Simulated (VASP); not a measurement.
# Si2Mo (I4/mmm) in VASP: further runs

The runs below take Si2Mo through single point, with PBE.

Everything below comes from runs of VASP 6.6.1. Logs are shortened: lines on timing, memory, paths and dates and some standing lists are left out, and cuts for length are marked.

## (1) The cell of the first run

The structure is tetragonal, space group I4/mmm (No. 139). Conventional cell: a = 3.200 Å, b = 3.200 Å, c = 7.861 Å, α = 90.00°, β = 90.00°, γ = 90.00°. Si (site symmetry 4mm) has 9 Si at 2.61 to 3.20 Å and 5 Mo at 2.62 Å within 3.4 Å. Within 3.5 Å of Mo (site symmetry 4/mmm) lie 10 Si at 2.62 Å and 4 Mo at 3.20 Å.

## (2) Single point, PBE

The input, INCAR:

```
PREC = Accurate
ENCUT = 500
EDIFF = 1E-6
ISMEAR = 1
SIGMA = 0.05
LREAL = F
LASPH = T
NELM = 120
ALGO = Normal
ISIF = 2
LWAVE = F
LCHARG = T
GGA = PE
LELF = T
LVHAR = T
NBANDS = 18
GGA_COMPAT = F
```

The input, KPOINTS:

```
regular mesh
0
Gamma
  3 3 3
```

The input, POSCAR:

```
Si2Mo
1.0
   -1.6000000000      1.6000000000      3.9305000000
    1.6000000000     -1.6000000000      3.9305000000
    1.6000000000      1.6000000000     -3.9305000000
Si Mo
2 1
Direct
    0.3330000000      0.3330000000      0.0000000000
    0.6670000000      0.6670000000      0.0000000000
    0.0000000000      0.0000000000      0.0000000000
```

Potentials or basis: VASP PAW PBE potentials, release 64 (Si, Mo_sv).

Run with:

```console
> cat potpaw_PBE.64/Si/POTCAR potpaw_PBE.64/Mo_sv/POTCAR > POTCAR
> mpirun -np 1 vasp_std > vasp.out
```

OUTCAR:

```text
PREC = Accurate
   ENCUT = 500
   EDIFF = 1E-6
   ISMEAR = 1
   LREAL = F
   LASPH = T
   NELM = 120
   ISIF = 2
   GGA = PE

 ion  position               nearest neighbor table
   1  0.333  0.333  0.000-   2 2.61   2 2.61   2 2.61   2 2.61   3 2.62   3 2.62   3 2.62   3 2.62
                             3 2.62   2 2.63
   2  0.667  0.667  0.000-   1 2.61   1 2.61   1 2.61   1 2.61   3 2.62   3 2.62   3 2.62   3 2.62
                             3 2.62   1 2.63
   3  0.000  0.000  0.000-   2 2.62   1 2.62   2 2.62   1 2.62   2 2.62   1 2.62   1 2.62   2 2.62
                             1 2.62   2 2.62

  LATTYP: Found a body centered tetragonal cell.
 ALAT       =     3.2000000000
 C/A-ratio  =     2.4565625000

  Lattice vectors:

 A1 = (  -1.6000000000,   1.6000000000,   3.9305000000)
 A2 = (   1.6000000000,  -1.6000000000,   3.9305000000)
 A3 = (   1.6000000000,   1.6000000000,  -3.9305000000)

Analysis of symmetry for initial positions (statically):
=====================================================================
 Subroutine PRICEL returns:
 Original cell was already a primitive cell.

 Routine SETGRP: Setting up the symmetry group for a
 body centered tetragonal supercell.

 Subroutine GETGRP returns: Found 16 space group operations
 (whereof 16 operations were pure point group operations)
 out of a pool of 16 trial point group operations.

The static configuration has the point symmetry D_4h.

Analysis of symmetry for dynamics (positions and initial velocities):
=====================================================================
 Subroutine PRICEL returns:
 Original cell was already a primitive cell.

 Routine SETGRP: Setting up the symmetry group for a
 body centered tetragonal supercell.

 Subroutine GETGRP returns: Found 16 space group operations
 (whereof 16 operations were pure point group operations)
 out of a pool of 16 trial point group operations.

The dynamic configuration has the point symmetry D_4h.

 Subroutine INISYM returns: Found 16 space group operations
 (whereof 16 operations are pure point group operations),
 and found     1 'primitive' translations

----------------------------------------------------------------------------------------

                                     Primitive cell

  volume of cell :      40.2483

  direct lattice vectors                    reciprocal lattice vectors
    -1.600000000  1.600000000  3.930500000     0.000000000  0.312500000  0.127210279
     1.600000000 -1.600000000  3.930500000     0.312500000  0.000000000  0.127210279
     1.600000000  1.600000000 -3.930500000     0.312500000  0.312500000  0.000000000

  length of vectors
     4.535287229  4.535287229  4.535287229     0.337399918  0.337399918  0.441941738

  position of ions in fractional coordinates (direct lattice)
     0.333000000  0.333000000  0.000000000
     0.667000000  0.667000000  0.000000000
     0.000000000  0.000000000  0.000000000

  ion indices of the primitive-cell ions
   primitive index   ion index
                 1           1
                 2           2
                 3           3

----------------------------------------------------------------------------------------

 KPOINTS: regular mesh

Automatic generation of k-mesh.
 Grid dimensions read from file:
 generate k-points for:    3    3    3

 Generating k-lattice:

  Cartesian coordinates                     Fractional coordinates (reciprocal lattice)
     0.000000000  0.104166667  0.042403426     0.333333333  0.000000000 -0.000000000
     0.104166667  0.000000000  0.042403426     0.000000000  0.333333333 -0.000000000
     0.104166667  0.104166667  0.000000000     0.000000000  0.000000000  0.333333333

  Length of vectors
     0.112466639  0.112466639  0.147313913

  Shift w.r.t. Gamma in fractional coordinates (k-lattice)
     0.000000000  0.000000000  0.000000000

 Subroutine IBZKPT returns following result:
 ===========================================

 Found      6 irreducible k-points:

 Following reciprocal coordinates:
            Coordinates               Weight
  0.000000  0.000000  0.000000      1.000000
  0.333333 -0.000000  0.000000      8.000000
  0.333333  0.333333  0.000000      8.000000
 -0.333333  0.333333  0.000000      4.000000
 -0.333333  0.333333  0.333333      4.000000
 -0.333333 -0.333333  0.333333      2.000000
   k-points           NKPTS =      6   k-points in BZ     NKDIM =      6   number of bands    NBANDS=     18
   number of dos      NEDOS =    301   number of ions     NIONS =      3
   total plane-waves  NPLWV =  46656
   dimension x,y,z NGX =    36 NGY =   36 NGZ =   36
   dimension x,y,z NGXF=    72 NGYF=   72 NGZF=   72
   ions per type =               2   1
   NGX,Y,Z   is equivalent  to a cutoff of  13.20, 13.20, 13.20 a.u.
   NGXF,Y,Z  is equivalent  to a cutoff of  26.39, 26.39, 26.39 a.u.
 SYSTEM =  unknown system
   PREC   = accura    normal or accurate (medium, high low for compatibility)
   ISTART =      0    job   : 0-new  1-cont  2-samecut
   ICHARG =      2    charge: 1-file 2-atom 10-const
   ISPIN  =      1    spin polarized calculation?
   LNONCOLLINEAR =      F non collinear calculations
   LSORBIT =      F    spin-orbit coupling
   LASPH  =      T    aspherical Exc in radial PAW
   ENCUT  =  500.0 eV  36.75 Ry    6.06 a.u.   8.27  8.27  8.27*2*pi/ulx,y,z
   NELM   =    120;   NELMIN=  2; NELMDL= -5     # of ELM steps
   EDIFF  = 0.1E-05   stopping-criterion for ELM
   LREAL  =      F    real-space projection
   EDIFFG = 0.1E-04   stopping-criterion for IOM
   NSW    =      0    number of steps for IOM
   IBRION =     -1    ionic relax: 0-MD 1-quasi-New 2-CG
   NFREE  =      0    steps in history (QN), initial steepest desc. (CG)
   ISIF   =      2    stress and relaxation
   ISYM   =      2    0-nonsym 1-usesym 2-fastsym
   POTIM  = 0.5000    time-step for ionic-motion
   TEBEG  =    0.0;   TEEND  =   0.0 temperature during run
   PSTRESS=    0.0 pullay stress
   NELECT =      22.0000    total number of electrons
   NUPDOWN=      -1.0000    fix difference up-down
   EMIN   =  10.00;   EMAX   =-10.00  energy-range for DOS
   EFERMI =   0.00;   METHOD = LEGACY
   ISMEAR =     1;   SIGMA  =   0.05  broadening in eV -4-tet -1-fermi 0-gaus
   EFERMI_NEDOS =   21; number of points for ismear=-14 and -15
   IALGO  =     38    algorithm
   IMIX   =      4    mixing-type and parameters
     AMIX     =   0.40;   BMIX     =  1.00
     AMIX_MAG =   1.60;   BMIX_MAG =  1.00
  volume/ion in A,a.u.               =      13.42        90.54
  Fermi-wavevector in a.u.,A,eV,Ry     =   1.338546  2.529484 24.377614  1.791704
  Thomas-Fermi vector in A             =   2.467007
   LORBIT       =      0    0 simple, 1 ext, 2 COOP (PROOUT), +10 PAW based schemes
   GGA     = PE    functional components
   LHFCALC =     F    Hartree Fock is set to
   AEXX    =    0.0000 exact exchange contribution
   IVDW    =     0    specifies the selected vdW correction
   LEPSILON=     F    determine dielectric tensor
   LRPA    =     F    only Hartree local field effects (RPA)
 non-spin polarized calculation
 Methfessel and Paxton  Order N= 1 SIGMA  =   0.05
  energy-cutoff  :      500.00
  volume of cell :       40.25
 maximum number of plane-waves:      1039
 NGX is ok and might be reduce to    36

 number of electron      22.0000000 magnetization

 Free energy of the ion-electron system (eV)
  ---------------------------------------------------
  ext. energy  EPLUGINS =         0.00000000
  ---------------------------------------------------
  free energy    TOTEN  =       -22.94016390 eV

  energy without entropy =      -22.93725519  energy(sigma->0) =      -22.93919433

 E-fermi :  12.8074     XC(G=0): -12.4223

 val. band max:       12.7315338283   @ k =   0.0000   0.0000   0.0000
 cond. band min:      12.8254214779   @ k =   0.3333   0.3333   0.0000
 fundamental gap:      0.0938876496
 Fermi energy:        12.8074230318

 k-point     1 :       0.0000    0.0000    0.0000
  band No.  band energies     occupation
      1     -48.3491      2.00000
      2     -22.4940      2.00000
      3     -22.4393      2.00000
      4     -22.4393      2.00000
      5      -1.1930      2.00000
      6       5.9332      2.00000
      7       8.8039      2.00000
      8       9.2759      2.00000
      9       9.6465      2.00000
     10       9.6465      2.00000
     11      12.7315      2.05370
     12      15.3533      0.00000
     13      15.3767      0.00000
     14      15.8989      0.00000
     15      15.8989      0.00000
     16      16.4002      0.00000
     17      17.3434      0.00000
     18      17.3434      0.00000

 k-point     2 :       0.3333   -0.0000    0.0000
  band No.  band energies     occupation
      1     -48.3351      2.00000
      2     -22.6334      2.00000
      3     -22.4789      2.00000
      4     -22.4211      2.00000
      5       0.6963      2.00000
      6       4.7548      2.00000
      7       7.1932      2.00000
      8       8.4114      2.00000
      9       9.9755      2.00000
     10      10.1628      2.00000
     11      11.1535      2.00000
     12      13.9834      0.00000
     13      14.9299      0.00000
     14      16.0111      0.00000
     15      16.7251      0.00000
     16      18.0168      0.00000
     17      19.2078      0.00000
     18      21.4179      0.00000

 k-point     3 :       0.3333    0.3333    0.0000
  band No.  band energies     occupation
      1     -48.3215      2.00000
      2     -22.6088      2.00000
      3     -22.6039      2.00000
      4     -22.4615      2.00000
      5       2.5487      2.00000
      6       4.2253      2.00000
      7       6.7595      2.00000
      8       8.0831      2.00000
      9       9.5201      2.00000
     10       9.9627      2.00000
     11      10.4111      2.00000
     12      12.8254      0.43229
     13      13.5566     -0.00000
     14      15.7126      0.00000
     15      17.7700      0.00000
     16      18.2648      0.00000
     17      19.0336      0.00000
     18      21.3675      0.00000

 k-point     4 :      -0.3333    0.3333    0.0000
  band No.  band energies     occupation
      1     -48.3216      2.00000
      2     -22.6106      2.00000
      3     -22.6015      2.00000
      4     -22.4570      2.00000
      5       1.7759      2.00000
      6       6.2086      2.00000
      7       6.3427      2.00000
      8       6.8973      2.00000
      9       9.5536      2.00000
     10       9.9755      2.00000
     11      10.3797      2.00000
     12      14.7682      0.00000
     13      15.5457      0.00000
     14      15.6066      0.00000
     15      15.7605      0.00000
     16      16.3415      0.00000
     17      17.4091      0.00000
     18      20.1117      0.00000

 k-point     5 :      -0.3333    0.3333    0.3333
  band No.  band energies     occupation
      1     -48.3349      2.00000
      2     -22.6338      2.00000
      3     -22.4882      2.00000
      4     -22.4217      2.00000
      5       1.8066      2.00000
      6       3.6458      2.00000
      7       5.5728      2.00000
      8       9.7884      2.00000
      9      10.1065      2.00000
     10      10.2655      2.00000
     11      12.0165      2.00000
     12      13.2520     -0.00000
     13      14.9566      0.00000
     14      15.4988      0.00000
     15      17.4627      0.00000
     16      17.8140      0.00000
     17      18.7288      0.00000
     18      19.2046      0.00000

 k-point     6 :      -0.3333   -0.3333    0.3333
  band No.  band energies     occupation
      1     -48.3486      2.00000
      2     -22.5125      2.00000
      3     -22.4406      2.00000
      4     -22.4406      2.00000
      5      -0.1063      2.00000
      6       3.2921      2.00000
      7       8.8979      2.00000
      8      10.1630      2.00000
      9      10.6100      2.00000
     10      10.6100      2.00000
     11      12.8332      0.24398
     12      13.1979     -0.00000
     13      13.1979     -0.00000
     14      14.8403      0.00000
     15      17.2039      0.00000
     16      18.6771      0.00000
     17      19.8568      0.00000
     18      19.8568      0.00000

------------------------ aborting loop because EDIFF is reached ----------------------------------------

  FORCE on cell =-STRESS in cart. coord.  units (eV):
  Direction    XX          YY          ZZ          XY          YZ          ZX
  --------------------------------------------------------------------------------------
  -------------------------------------------------------------------------------------
  Total        1.2348778      1.2348778      0.9461359      0.0000000     -0.0000000     -0.0000000
  in kB       49.1571638     49.1571638     37.6631263      0.0000000     -0.0000000     -0.0000000
  external PRESSURE =      45.3258180 kB  Pullay stress =       0.0000000 kB

 VOLUME and BASIS-vectors are now :
 -----------------------------------------------------------------------------
  energy-cutoff  :      500.00
  volume of cell :       40.25
      direct lattice vectors                 reciprocal lattice vectors
    -1.600000000  1.600000000  3.930500000     0.000000000  0.312500000  0.127210279
     1.600000000 -1.600000000  3.930500000     0.312500000  0.000000000  0.127210279
     1.600000000  1.600000000 -3.930500000     0.312500000  0.312500000  0.000000000

 POSITION                                       TOTAL-FORCE (eV/Angst)
 -----------------------------------------------------------------------------------
      0.00000      0.00000      2.61771        -0.000000     -0.000000      0.089120
      0.00000      0.00000      5.24329         0.000000      0.000000     -0.089120
      0.00000      0.00000      0.00000        -0.000000     -0.000000     -0.000000
 -----------------------------------------------------------------------------------
    total drift:                                0.000000      0.000000     -0.000000

  FREE ENERGIE OF THE ION-ELECTRON SYSTEM (eV)
  ---------------------------------------------------
  free  energy   TOTEN  =       -22.9401639000 eV

  energy  without entropy=      -22.9372551925  energy(sigma->0) =      -22.93919433
```

Run time: 16 s. Hardware: 1 thread of Intel Xeon 8481C, shared host; peak memory 0.19 GiB.

What came out:

| Quantity | Value |
| --- | --- |
| Free energy | -22.9402 eV |
| Pressure | 4.5 GPa |
| Largest force | 0.089 eV/Å |
| Band gap on the k mesh | zero (bands 11 and 12 overlap by 0.01 eV) |

Forces in eV/Å, atoms in the order of the input:
```
Si   0.000  0.000  0.089
Si   0.000  0.000 -0.089
Mo   0.000  0.000  0.000
```

Stress tensor (GPa, compression positive):
```
4.92 0.00 0.00
0.00 4.92 0.00
0.00 0.00 3.77
```

Levels at points of the mesh, in eV from the Fermi level:
```
           k point  band 7  band 8  band 9  band 10  band 11  band 12  band 13  band 14  band 15  band 16
(0.00, 0.00, 0.00)   -4.00   -3.53   -3.16    -3.16    -0.08     2.55     2.57     3.09     3.09     3.59
```

Caveat: the k points lie up to 0.71 Å⁻¹ apart.

## (3) Single point, PBE

The input, INCAR:

```
SYSTEM = Si2Mo
PREC     = Accurate       ! precision mode
ENCUT    = 500            ! plane-wave cutoff, eV
EDIFF    = 1E-6           ! SCF threshold, eV
ISMEAR   = 1              ! smearing method
SIGMA    = 0.05           ! smearing width, eV
LREAL    = .False.        ! projectors in reciprocal space
LASPH    = .True.         ! aspherical terms in the spheres
NELM     = 120            ! most SCF steps
ALGO     = Normal         ! electronic algorithm
ISIF     = 2              ! what is computed and relaxed
LWAVE    = .False.        ! write WAVECAR
LCHARG   = .True.         ! write CHGCAR
GGA      = PE             ! functional
LELF     = .True.         ! ELF
LVHAR    = .True.       
NBANDS   = 18             ! bands
GGA_COMPAT= .False.
```

The input, KPOINTS:

```
Automatic mesh
0
Gamma
  7 7 7
  0 0 0
```

POSCAR is that of step 2.

Potentials or basis: VASP PAW PBE potentials, release 64 (Si, Mo_sv).

Run with:

```console
> cat potpaw_PBE.64/Si/POTCAR potpaw_PBE.64/Mo_sv/POTCAR > POTCAR
> mpirun -np 1 vasp_std > vasp.out
```

It took 82 s on 1 thread of Intel Xeon 8481C, shared host; peak memory 0.21 GiB.

Results (log left out):

```yaml
Free_energy: -23.2542 eV
Pressure: 2.4 GPa
Largest_force: 0.296 eV/Å
Band_gap_on_the_k_mesh: zero (bands 11 and 12 overlap by 0.77 eV)
```

Forces in eV/Å, atoms in the order of the input:
```
Si   0.000  0.000  0.296
Si   0.000  0.000 -0.296
Mo   0.000  0.000  0.000
```

Stress tensor (GPa, compression positive):
```
2.83 0.00 0.00
0.00 2.83 0.00
0.00 0.00 1.52
```

Levels at points of the mesh, in eV from the Fermi level:
```
           k point  band 7  band 8  band 9  band 10  band 11  band 12  band 13  band 14  band 15  band 16
(0.00, 0.00, 0.00)   -3.49   -3.04   -2.68    -2.68     0.39     3.05     3.09     3.61     3.61     4.04
```

## (4) Single point, PBE

The input, INCAR:

```
PREC     = Accurate       # precision mode
ENCUT    = 500            # plane-wave cutoff, eV
EDIFF    = 1E-6           # SCF threshold, eV
ISMEAR   = 1              # smearing method
SIGMA    = 0.05           # smearing width, eV
LREAL    = False          # projectors in reciprocal space
LASPH    = True           # aspherical terms in the spheres
NELM     = 120            # most SCF steps
ALGO     = Normal         # electronic algorithm
ISIF     = 2              # what is computed and relaxed
LWAVE    = False          # write WAVECAR
LCHARG   = True           # write CHGCAR
GGA      = PE             # functional
LELF     = True           # ELF
LVHAR    = True         
NBANDS   = 18             # bands
GGA_COMPAT= False
```

The input, KPOINTS:

```
Automatic mesh
0
Gamma
  5 5 5
```

POSCAR is that of step 3.

Run with:

```console
> cat potpaw_PBE.64/Si/POTCAR potpaw_PBE.64/Mo_sv/POTCAR > POTCAR
> mpirun -np 1 vasp_std > vasp.out
```

It took 14 s on 1 thread of Intel Xeon 8481C, shared host; peak memory 0.2 GiB.

The run converged. Its results:

```yaml
Free_energy: -23.2417 eV
Pressure: 2.4 GPa
Largest_force: 0.239 eV/Å
Band_gap_on_the_k_mesh: zero (bands 11 and 12 overlap by 0.46 eV)
```

Forces on the atoms (eV/Å):
```
Si   0.000  0.000  0.239
Si   0.000  0.000 -0.239
Mo   0.000  0.000  0.000
```

Stress tensor (GPa, compression positive):
```
2.63 0.00 0.00
0.00 2.63 0.00
0.00 0.00 2.02
```

Levels at points of the mesh, in eV from the Fermi level:
```
           k point  band 7  band 8  band 9  band 10  band 11  band 12  band 13  band 14  band 15  band 16
(0.00, 0.00, 0.00)   -3.75   -3.30   -2.93    -2.93     0.13     2.80     2.83     3.35     3.35     3.79
```

Caveat: the k points lie up to 0.42 Å⁻¹ apart.

## (5) Overview

```tsv
k mesh	gap on the mesh (eV)	pressure (GPa)	largest force (eV/Å)
3 × 3 × 3	none	4.5	0.09
7 × 7 × 7	none	2.4	0.30
5 × 5 × 5	none	2.4	0.24
```

Alike in all rows: task single point; level PBE; potentials or basis VASP PAW PBE potentials, release 64 (Si, Mo_sv); no spin polarisation; cell as given; cutoff (eV) 500; smearing methfessel-paxton 0.05 eV.

Caveats: some runs use coarse meshes.

Total energies depend on the potentials used, so only differences within one code and one set of settings carry meaning.

The gap in the log of VASP goes by the Fermi energy; the results here count the filled bands.